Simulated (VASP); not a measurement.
Input of a VASP 6.6.1 run:

File INCAR:

```
SYSTEM = Li2O
PREC = Accurate
ENCUT = 750
EDIFF = 1E-6
ISMEAR = 0
SIGMA = 0.05
LREAL = .FALSE.
LASPH = .TRUE.
NELM = 120
ALGO = Normal
ISIF = 2
LWAVE = .FALSE.
LCHARG = .FALSE.
GGA = PE
NBANDS = 13
GGA_COMPAT = .FALSE.
```

The input KPOINTS:

```
regular mesh
0
G
  8 8 8
  0 0 0
```

POSCAR

```
Li2O
1.0
    0.0000000000      2.3129114561      2.3129114561
    2.3129114561      0.0000000000      2.3129114561
    2.3129114561      2.3129114561      0.0000000000
Li O
2 1
Direct
    0.2327490154      0.2672509846      0.2327490154
    0.7327490154      0.7672509846      0.7327490154
    0.0149661646     -0.0149661646      0.0149661646
```

Potentials or basis: VASP PAW PBE potentials, release 64 (Li_sv, O).

Launch:

```sh
$ cat potpaw_PBE.64/Li_sv/POTCAR potpaw_PBE.64/O/POTCAR > POTCAR
$ mpirun -np 1 vasp_std > vasp.out
```

**Question.** Predict the pressure.

**Answer.** 0.8 GPa.

**Question.** Predict the band gap on the k mesh.

**Answer.** 4.91 eV (least direct gap 5.18 eV).

**Question.** Estimate the largest force.

**Answer.** 0.744 eV/Å.

Stress tensor (GPa, compression positive):
```
1.15 0.00 0.00
0.00 0.23 0.00
0.00 0.00 1.15
```

Caveat: the cell differs from its parent crystal (atoms displaced along a vibrational mode). A k mesh can miss the band edges.

Run time: the PBE single point behind this (3 atoms in its input) took 43 s of wall time on one MPI rank of Intel Xeon 8259CL. The host was shared with other jobs, which can slow a run.
